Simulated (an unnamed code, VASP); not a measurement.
# Al2Si in VASP and in the unnamed code

```
CELL_PARAMETERS angstrom
3.25692 0.00000 0.00000
0.00000 3.25692 0.00000
0.00000 0.00000 5.36053
ATOMIC_POSITIONS crystal
Al 0.50000 0.50000 0.25616
Al 0.50000 0.50000 0.74384
Si 0.00000 0.00000 0.00000
```

Change from the starting cell: species swapped into the Ga2Cu type (P4/mmm, No. 123).

Alike in both runs: functional PBE; k mesh 14 × 14 × 10; occupations gaussian, width 0.1 eV; no spin polarisation.

The unnamed code relaxed the structure, and its values are those at the end. VASP's run is a single point on that final structure, the one shown.

|  | VASP | unnamed code |
| --- | --- | --- |
| version | VASP 6.6.1 | unnamed code |
| potentials or method | VASP PAW PBE potentials, release 64 (Al, Si) | scalar-relativistic, plane waves, PAW |
| plane-wave cutoff (eV) | 500 | 420 |
| valence electrons in the cell | 10 | 10 |

|  | VASP | unnamed code | unnamed code less VASP |
| --- | --- | --- | --- |
| gap on the k mesh at the Fermi level (eV) | none | none | - |
| pressure (GPa) | 0.0 | 0.0 | +0.04 |

A gap of «none» marks a metal or a gap that the smearing closes.

Cost of the runs:

|  | VASP | unnamed code |
| --- | --- | --- |
| wall time | not given | 24 s |
| run on | 1 core | 1 thread |
| processor | Intel Xeon 8259CL | Arm Neoverse V1 |
| launch command | `mpirun -np 1 vasp_std > vasp.out` | `dft run input.yaml --threads 1 --pin off --max-ram 2560MiB --backend cpu --events-out ev --progress --plain --runs-dir out` |

Each run was timed once on a shared host, so it is rough. The unnamed code's time covers its whole relaxation, of 3 steps. The unnamed code was a development build. These times show the scale of the cost.
